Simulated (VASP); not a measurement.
Write the native input for VASP 6.6.1 that does the following.

```
Task                   : relaxation of cell and atoms
Functional             : PBE
Potentials or basis    : VASP PAW PBE potentials, release 64 (In_d, Ag, F)
Cutoff                 : 600 eV
k mesh                 : 6 × 6 × 2
Occupations            : gaussian, width 0.1 eV
Spin                   : no spin polarisation
Dipole correction      : no
Further INCAR settings : ALGO = Normal; EDIFF = 1e-06; IBRION = 2; EDIFFG = -0.04; NSW = 90; ISIF = 3
```

The structure of InAg2F5 lies in POSCAR:

```
InAg2F5
1.0
    4.4848208300      0.0000000000      0.0000000000
   -2.2424104100      3.8839687700      0.0000000000
    0.0000000000      0.0000000000      7.6326047700
In Ag F
1 2 5
Direct
    0.0000000000      0.0000000000      0.5000000000
    0.3333333300      0.6666666700      0.0000000000
    0.6666666700      0.3333333300      0.0000000000
    0.3333333300      0.6666666700      0.7729695900
    0.6666666700      0.3333333300      0.7729695900
    0.6666666700      0.3333333300      0.2270304100
    0.3333333300      0.6666666700      0.2270304100
    0.0000000000      0.0000000000      0.0000000000
```

The cell was generated, and may not be a known phase.

The input as run:

INCAR

```
SYSTEM = InAg2F5
PREC = Accurate ; ENCUT = 600
EDIFF = 1E-6 ; ISMEAR = 0
SIGMA = 0.1 ; LREAL = .False.
LASPH = .True. ; NELM = 80
ALGO = Normal ; ISIF = 3
LWAVE = .False. ; LCHARG = .False.
GGA = PE ; IBRION = 2
NSW = 90 ; EDIFFG = -0.04
```

KPOINTS

```
Automatic mesh
0
Gamma
  6 6 2
  0 0 0
```

Potentials or basis: VASP PAW PBE potentials, release 64 (In_d, Ag, F).

The run is started by

```bash
$ cat potpaw_PBE.64/In_d/POTCAR potpaw_PBE.64/Ag/POTCAR potpaw_PBE.64/F/POTCAR > POTCAR
$ mpirun -np 1 vasp_std > vasp.out
```

It gave:

The relaxed volume is 14.52 Å³/atom. The relaxed cell is a = 4.552 Å, b = 4.552 Å, c = 6.471 Å, α = 90.00°, β = 90.00°, γ = 120.00° and the space group after relaxing (to 0.1 Å) is P6/mmm (No. 191). The energy gained by relaxing is 483.4 meV/atom, the ionic steps are 36 and the pressure after relaxing is 0.0 GPa. The largest force after relaxing is 0.011 eV/Å. The band gap on the k mesh is zero (bands 35 and 36 overlap by 0.42 eV).

Caveat: the k points lie up to 0.49 Å⁻¹ apart in the final cell; semilocal functionals underestimate gaps, and a narrow one can read as zero; a cell axis changed by over 15 % at a fixed basis, so the end point is rough; spin-orbit coupling is left out, which moves the levels of the heavy elements.

Wall time 60 min on 1 thread of Intel(R) Xeon(R) 6975P-C (Granite Rapids), on a shared host, peak memory 0.34 GiB.
